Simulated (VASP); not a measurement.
Write the native input for VASP 6.6.1 that does the following.

```yaml
Task: single point
Functional: PBEsol
Potentials_or_basis: VASP PAW PBE potentials, release 64 (W_sv, C)
Cutoff: 520 eV
k_mesh: 18 × 18 × 16
Occupations: gaussian, width 0.15 eV
Spin: no spin polarisation
Dipole_correction: no
Further_INCAR_settings: ALGO = Normal; EDIFF = 1e-06; NBANDS = 16
```

The structure of WC lies in POSCAR:

```
WC
1.0
    2.9005014360      0.0000000000      0.0000000000
   -1.4502507180      2.5119079273      0.0000000000
    0.0000000000      0.0000000000      2.8290000000
W C
1 1
Direct
   -0.0291432182      0.0796207527      0.0000000000
    0.6666666667      0.3333333333      0.5000000000
```

This cell differs from its parent crystal: atom 1 (W) moved by (-0.200, +0.200) A along x and y.

These files were run (other wordings do the same):

INCAR

```
PREC = Accurate
ENCUT = 520
EDIFF = 1E-6
ISMEAR = 0
SIGMA = 0.15
LREAL = False
LASPH = True
NELM = 60
ALGO = Normal
ISIF = 2
LWAVE = False
LCHARG = False
GGA = PS
NBANDS = 16
```

KPOINTS

```
regular mesh
0
Gamma
  18 18 16
```

Potentials or basis: VASP PAW PBE potentials, release 64 (W_sv, C).

Command:

```bash
$ cat potpaw_PBE.64/W_sv/POTCAR potpaw_PBE.64/C/POTCAR > POTCAR
$ mpirun -np 1 vasp_std > vasp.out
```

It gave:

* Pressure: 14.4 GPa
* Largest force: 4.878 eV/Å
* Band gap on the k mesh: zero (bands 9 and 10 overlap by 1.44 eV)

Caveat: the cell differs from its parent crystal (atom 1 (W) moved by (-0.200, +0.200) A along x and y); the stress differs along the axes, from 1 to 24 GPa; the PAW data sets were made with another functional, which shifts forces and pressure a little; spin-orbit coupling is left out, which moves the levels of the heavy elements.

Run time: 110 s on 1 thread of Intel(R) Xeon(R) 6975P-C (Granite Rapids), with other jobs on the host, peak memory 0.55 GiB.
